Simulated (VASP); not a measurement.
# Rh (I4_1/amd) in VASP: further runs

Runs on Rh. Level: PBE. Tasks: single point.

All numbers are computed with VASP 6.6.1; they aren't measurements. Logs are shortened: lines on timing, memory, paths and dates and some standing lists are left out, and cuts for length are marked.

### Step 1. The cell of the first run

The structure is tetragonal, space group I4_1/amd (No. 141). Conventional cell: a = 4.186 Å, b = 4.186 Å, c = 2.317 Å, α = 90.00°, β = 90.00°, γ = 90.00°. Within 2.9 Å of Rh (site symmetry -4m2) lie 10 Rh at 2.17 to 2.72 Å.

### Step 2. Single point, PBE

File INCAR:

```
  PREC = Accurate
  ENCUT = 620
  EDIFF = 1E-6
  ISMEAR = -1
  SIGMA = 0.08
  LREAL = F
  LASPH = T
  NELM = 120
  ALGO = Normal
  ISIF = 2
  LWAVE = F
  LCHARG = F
  GGA = PE
  NBANDS = 24
  GGA_COMPAT = F
```

File KPOINTS:

```
Automatic mesh
0
Gamma
  18 18 18
```

File POSCAR:

```
Rh
1.0
   -2.0932058433      2.0932058433      1.1584555263
    2.0932058433     -2.0932058433      1.1584555263
    2.0932058433      2.0932058433     -1.1584555263
Rh
2
Direct
   -0.3750000000     -0.1250000000     -0.2500000000
    0.3750000000      0.1250000000      0.2500000000
```

Potentials or basis: VASP PAW PBE potentials, release 64 (Rh_sv_GW).

Started as:

```sh
> cat potpaw_PBE.64/Rh_sv_GW/POTCAR > POTCAR
> mpirun -np 1 vasp_std > vasp.out
```

OUTCAR:

```text
PREC = Accurate
   ENCUT = 620
   EDIFF = 1E-6
   ISMEAR = -1
   LREAL = F
   LASPH = T
   NELM = 120
   ISIF = 2
   GGA = PE

 ion  position               nearest neighbor table
   1  0.625  0.875  0.750-   2 2.17   2 2.17   2 2.17   2 2.17
   2  0.375  0.125  0.250-   1 2.17   1 2.17   1 2.17   1 2.17

  LATTYP: Found a body centered tetragonal cell.
 ALAT       =     4.1864116866
 C/A-ratio  =     0.5534360273

  Lattice vectors:

 A1 = (  -2.0932058433,   2.0932058433,   1.1584555263)
 A2 = (   2.0932058433,  -2.0932058433,   1.1584555263)
 A3 = (   2.0932058433,   2.0932058433,  -1.1584555263)

Analysis of symmetry for initial positions (statically):
=====================================================================
 Subroutine PRICEL returns:
 Original cell was already a primitive cell.

 Routine SETGRP: Setting up the symmetry group for a
 body centered tetragonal supercell.

 Subroutine GETGRP returns: Found 16 space group operations
 (whereof  4 operations were pure point group operations)
 out of a pool of 16 trial point group operations.

The static configuration has the point symmetry C_2h.
 The point group associated with its full space group is D_4h.

Analysis of symmetry for dynamics (positions and initial velocities):
=====================================================================
 Subroutine PRICEL returns:
 Original cell was already a primitive cell.

 Routine SETGRP: Setting up the symmetry group for a
 body centered tetragonal supercell.

 Subroutine GETGRP returns: Found 16 space group operations
 (whereof  4 operations were pure point group operations)
 out of a pool of 16 trial point group operations.

The dynamic configuration has the point symmetry C_2h.
 The point group associated with its full space group is D_4h.

 Subroutine INISYM returns: Found 16 space group operations
 (whereof  4 operations are pure point group operations),
 and found     1 'primitive' translations

----------------------------------------------------------------------------------------

                                     Primitive cell

  volume of cell :      20.3031

  direct lattice vectors                    reciprocal lattice vectors
    -2.093205843  2.093205843  1.158455526     0.000000000  0.238868051  0.431609146
     2.093205843 -2.093205843  1.158455526     0.238868051  0.000000000  0.431609146
     2.093205843  2.093205843 -1.158455526     0.238868051  0.238868051  0.000000000

  length of vectors
     3.178842653  3.178842653  3.178842653     0.493299504  0.493299504  0.337810437

  position of ions in fractional coordinates (direct lattice)
     0.625000000  0.875000000  0.750000000
     0.375000000  0.125000000  0.250000000

  ion indices of the primitive-cell ions
   primitive index   ion index
                 1           1
                 2           2

----------------------------------------------------------------------------------------

 KPOINTS: Automatic mesh

Automatic generation of k-mesh.
 Grid dimensions read from file:
 generate k-points for:   18   18   18

 Generating k-lattice:

  Cartesian coordinates                     Fractional coordinates (reciprocal lattice)
     0.000000000  0.013270447  0.023978286     0.055555556  0.000000000 -0.000000000
     0.013270447  0.000000000  0.023978286     0.000000000  0.055555556 -0.000000000
     0.013270447  0.013270447  0.000000000     0.000000000  0.000000000  0.055555556

  Length of vectors
     0.027405528  0.027405528  0.018767247

  Shift w.r.t. Gamma in fractional coordinates (k-lattice)
     0.000000000  0.000000000  0.000000000

 Subroutine IBZKPT returns following result:
 ===========================================

 Found    480 irreducible k-points:

 Following reciprocal coordinates:
            Coordinates               Weight
  0.000000  0.000000  0.000000      1.000000
  0.055556 -0.000000  0.000000      8.000000
  0.111111 -0.000000  0.000000      8.000000
  0.166667 -0.000000  0.000000      8.000000
  0.222222 -0.000000  0.000000      8.000000
  0.277778  0.000000  0.000000      8.000000
[... 16 lines left out ...]
 -0.277778  0.055556  0.000000     16.000000
 -0.222222  0.055556 -0.000000     16.000000
 [... further k-points ...]
   k-points           NKPTS =    480   k-points in BZ     NKDIM =    480   number of bands    NBANDS=     24
   number of dos      NEDOS =    301   number of ions     NIONS =      2
   total plane-waves  NPLWV =  21952
   dimension x,y,z NGX =    28 NGY =   28 NGZ =   28
   dimension x,y,z NGXF=    56 NGYF=   56 NGZF=   56
   ions per type =               2
   NGX,Y,Z   is equivalent  to a cutoff of  14.64, 14.64, 14.64 a.u.
   NGXF,Y,Z  is equivalent  to a cutoff of  29.29, 29.29, 29.29 a.u.
 SYSTEM =  unknown system
   PREC   = accura    normal or accurate (medium, high low for compatibility)
   ISTART =      0    job   : 0-new  1-cont  2-samecut
   ICHARG =      2    charge: 1-file 2-atom 10-const
   ISPIN  =      1    spin polarized calculation?
   LNONCOLLINEAR =      F non collinear calculations
   LSORBIT =      F    spin-orbit coupling
   LASPH  =      T    aspherical Exc in radial PAW
   ENCUT  =  620.0 eV  45.57 Ry    6.75 a.u.   6.45  6.45  6.45*2*pi/ulx,y,z
   NELM   =    120;   NELMIN=  2; NELMDL= -5     # of ELM steps
   EDIFF  = 0.1E-05   stopping-criterion for ELM
   LREAL  =      F    real-space projection
   EDIFFG = 0.1E-04   stopping-criterion for IOM
   NSW    =      0    number of steps for IOM
   IBRION =     -1    ionic relax: 0-MD 1-quasi-New 2-CG
   NFREE  =      0    steps in history (QN), initial steepest desc. (CG)
   ISIF   =      2    stress and relaxation
   ISYM   =      2    0-nonsym 1-usesym 2-fastsym
   POTIM  = 0.5000    time-step for ionic-motion
   TEBEG  =    0.0;   TEEND  =   0.0 temperature during run
   PSTRESS=    0.0 pullay stress
   NELECT =      34.0000    total number of electrons
   NUPDOWN=      -1.0000    fix difference up-down
   EMIN   =  10.00;   EMAX   =-10.00  energy-range for DOS
   EFERMI =   0.00;   METHOD = LEGACY
   ISMEAR =    -1;   SIGMA  =   0.08  broadening in eV -4-tet -1-fermi 0-gaus
   EFERMI_NEDOS =   21; number of points for ismear=-14 and -15
   IALGO  =     38    algorithm
   IMIX   =      4    mixing-type and parameters
     AMIX     =   0.40;   BMIX     =  1.00
     AMIX_MAG =   1.60;   BMIX_MAG =  1.00
  volume/ion in A,a.u.               =      10.15        68.51
  Fermi-wavevector in a.u.,A,eV,Ry     =   1.944077  3.673772 51.422324  3.779434
  Thomas-Fermi vector in A             =   2.973107
   LORBIT       =      0    0 simple, 1 ext, 2 COOP (PROOUT), +10 PAW based schemes
   GGA     = PE    functional components
   LHFCALC =     F    Hartree Fock is set to
   AEXX    =    0.0000 exact exchange contribution
   IVDW    =     0    specifies the selected vdW correction
   LEPSILON=     F    determine dielectric tensor
   LRPA    =     F    only Hartree local field effects (RPA)
 non-spin polarized calculation
  energy-cutoff  :      620.00
  volume of cell :       20.30
 maximum number of plane-waves:       741
 NGX is ok and might be reduce to    28

 number of electron      34.0000009 magnetization

 Free energy of the ion-electron system (eV)
  ---------------------------------------------------
  ext. energy  EPLUGINS =         0.00000000
  ---------------------------------------------------
  free energy    TOTEN  =        -6.07558338 eV

  energy without entropy =       -6.03899393  energy(sigma->0) =       -6.05728866

 E-fermi :  16.9832     XC(G=0): -16.0474

 val. band max:       16.9829654949   @ k =  -0.3889   0.1667   0.0000
 cond. band min:      16.9837391612   @ k =   0.5000   0.5000   0.4444
 fundamental gap:      0.0007736663
 Fermi energy:        16.9832132188

 k-point     1 :       0.0000    0.0000    0.0000
  band No.  band energies     occupation
      1     -63.2609      2.00000
      2     -62.3013      2.00000
      3     -31.9868      2.00000
      4     -31.9868      2.00000
      5     -29.8660      2.00000
      6     -29.8310      2.00000
[... 16 lines left out ...]
     23      36.2960      0.00000
     24      36.7006      0.00000

 k-point     2 :       0.0556   -0.0000    0.0000
  band No.  band energies     occupation
      1     -63.2478      2.00000
      2     -62.3009      2.00000
      3     -31.9827      2.00000
      4     -31.9620      2.00000
      5     -29.9275      2.00000
      6     -29.8862      2.00000
[... 16 lines left out ...]
     23      36.5855      0.00000
     24      36.5952      0.00000

 k-point     3 :       0.1111   -0.0000    0.0000
  band No.  band energies     occupation
      1     -63.2100      2.00000
      2     -62.3001      2.00000
      3     -31.9708      2.00000
      4     -31.8913      2.00000
      5     -30.0931      2.00000
      6     -30.0397      2.00000
[... 16 lines left out ...]
     23      36.6364      0.00000
     24      37.4308      0.00000

 k-point     4 :       0.1667   -0.0000    0.0000
  band No.  band energies     occupation
      1     -63.1507      2.00000
      2     -62.2998      2.00000
      3     -31.9524      2.00000
      4     -31.7854      2.00000
      5     -30.3420      2.00000
      6     -30.2539      2.00000
[... 16 lines left out ...]
     23      36.7111      0.00000
     24      38.3529      0.00000

 k-point     5 :       0.2222   -0.0000    0.0000
  band No.  band energies     occupation
      1     -63.0754      2.00000
      2     -62.3015      2.00000
      3     -31.9294      2.00000
      4     -31.6658      2.00000
      5     -30.6415      2.00000
      6     -30.4879      2.00000
[... 16 lines left out ...]
     23      35.8965      0.00000
     24      36.9989      0.00000

 k-point     6 :       0.2778    0.0000    0.0000
  band No.  band energies     occupation
      1     -62.9912      2.00000
      2     -62.3067      2.00000
      3     -31.9045      2.00000
      4     -31.5738      2.00000
      5     -30.9445      2.00000
      6     -30.6907      2.00000
[... 16 lines left out ...]
     23      35.0063      0.00000
     24      36.5086      0.00000
[... 379 lines left out ...]
 k-point    21 :      -0.3889    0.0556   -0.0000
  band No.  band energies     occupation
      1     -62.8765      2.00000
      2     -62.3469      2.00000
      3     -31.8927      2.00000
      4     -31.5224      2.00000
      5     -31.2444      2.00000
      6     -30.6779      2.00000
[... 16 lines left out ...]
     23      35.4480      0.00000
     24      35.8459      0.00000

 k-point    22 :      -0.3333    0.0556    0.0000
  band No.  band energies     occupation
      1     -62.9598      2.00000
      2     -62.3386      2.00000
      3     -31.9143      2.00000
      4     -31.4755      2.00000
      5     -31.0050      2.00000
      6     -30.6278      2.00000
[... 16 lines left out ...]
     23      35.0607      0.00000
     24      36.1146      0.00000

 k-point    23 :      -0.2778    0.0556    0.0000
  band No.  band energies     occupation
      1     -63.0458      2.00000
      2     -62.3318      2.00000
      3     -31.9372      2.00000
      4     -31.5538      2.00000
      5     -30.7100      2.00000
      6     -30.4583      2.00000
[... 16 lines left out ...]
     23      35.3774      0.00000
     24      36.3916      0.00000

 k-point    24 :      -0.2222    0.0556   -0.0000
  band No.  band energies     occupation
      1     -63.1249      2.00000
      2     -62.3263      2.00000
      3     -31.9568      2.00000
      4     -31.6843      2.00000
      5     -30.4134      2.00000
      6     -30.2398      2.00000
[... 16 lines left out ...]
     23      35.9885      0.00000
     24      37.6094      0.00000

 [... further k-points ...]

------------------------ aborting loop because EDIFF is reached ----------------------------------------

  FORCE on cell =-STRESS in cart. coord.  units (eV):
  Direction    XX          YY          ZZ          XY          YZ          ZX
  --------------------------------------------------------------------------------------
  -------------------------------------------------------------------------------------
  Total       31.9188591     31.9188591     31.8761456      0.0000000      0.0000000      0.0000000
  in kB     2518.8059339   2518.8059339   2515.4352983      0.0000000      0.0000000      0.0000000
  external PRESSURE =    2517.6823887 kB  Pullay stress =       0.0000000 kB

 VOLUME and BASIS-vectors are now :
 -----------------------------------------------------------------------------
  energy-cutoff  :      620.00
  volume of cell :       20.30
      direct lattice vectors                 reciprocal lattice vectors
    -2.093205843  2.093205843  1.158455526     0.000000000  0.238868051  0.431609146
     2.093205843 -2.093205843  1.158455526     0.238868051  0.000000000  0.431609146
     2.093205843  2.093205843 -1.158455526     0.238868051  0.238868051  0.000000000

 POSITION                                       TOTAL-FORCE (eV/Angst)
 -----------------------------------------------------------------------------------
      2.09321      1.04660      0.86884         0.000000     -0.000000      0.000000
      0.00000      1.04660      0.28961        -0.000000      0.000000     -0.000000
 -----------------------------------------------------------------------------------
    total drift:                                0.000000      0.000000     -0.000000

  FREE ENERGIE OF THE ION-ELECTRON SYSTEM (eV)
  ---------------------------------------------------
  free  energy   TOTEN  =        -6.0755833809 eV

  energy  without entropy=       -6.0389939332  energy(sigma->0) =       -6.05728866
```

Wall time 3.6 min (1 thread of Intel Xeon Platinum 8488C (Sapphire Rapids), shared host); peak memory 0.42 GiB.

Results:

* Free energy: -6.0756 eV
* Pressure: 251.8 GPa
* Band gap on the k mesh: zero (bands 17 and 18 overlap by 4.03 eV)

Caveat: the cell stands under pressure.

### Step 3. Single point, PBE (10.15 Å³/atom)

File INCAR:

```
PREC = Accurate
ENCUT = 520
EDIFF = 1E-7
ISMEAR = -1
SIGMA = 0.08
LREAL = F
LASPH = T
NELM = 60
ALGO = Normal
ISIF = 2
LWAVE = F
LCHARG = F
GGA = PE
NBANDS = 22
```

KPOINTS is that of step 2.

File POSCAR:

```
Rh
1.0
   -2.0932058434      2.0932058434      1.1584555263
    2.0932058434     -2.0932058434      1.1584555263
    2.0932058434      2.0932058434     -1.1584555263
Rh
2
Direct
   -0.3750000000     -0.1250000000     -0.2500000000
    0.3750000000      0.1250000000      0.2500000000
```

Potentials or basis: VASP PAW PBE potentials, release 64 (Rh_pv).

Started as:

```sh
> cat potpaw_PBE.64/Rh_pv/POTCAR > POTCAR
> mpirun -np 1 vasp_std > vasp.out
```

It took 3.3 min on 1 thread of Oxide Virtual Turin-like, shared host; peak memory 0.24 GiB.

The run converged. Its results:

```yaml
Free_energy: -7.7350 eV
Pressure: 254.9 GPa
Band_gap_on_the_k_mesh: zero (bands 15 and 16 overlap by 4.03 eV)
```

Stress tensor (GPa, compression positive):
```
255.39   0.00   0.00
  0.00 255.39   0.00
  0.00   0.00 253.91
```

Levels at points of the mesh, in eV from the Fermi level:
| k point | band 11 | band 12 | band 13 | band 14 | band 15 | band 16 | band 17 | band 18 | band 19 | band 20 |
| --- | --- | --- | --- | --- | --- | --- | --- | --- | --- | --- |
| (0.00, 0.00, 0.00) | -6.60 | -1.77 | -1.77 | -1.67 | -1.67 | 1.92 | 3.82 | 8.52 | 8.52 | 19.66 |
| (0.50, 0.00, 0.00) | -4.37 | -3.35 | -1.28 | -1.04 | 0.88 | 0.98 | 4.76 | 9.94 | 10.90 | 11.91 |
| (0.50, 0.50, 0.00) | -5.01 | -5.01 | -1.46 | -1.46 | 0.00 | 0.00 | 0.80 | 0.80 | 15.11 | 15.11 |
| (0.50, 0.50, 0.50) | -2.51 | -2.51 | -1.48 | -1.48 | -1.01 | -1.01 | -0.07 | -0.07 | 11.56 | 11.56 |

Caveat: the cell stands under pressure.

[end of part 1 of 2]
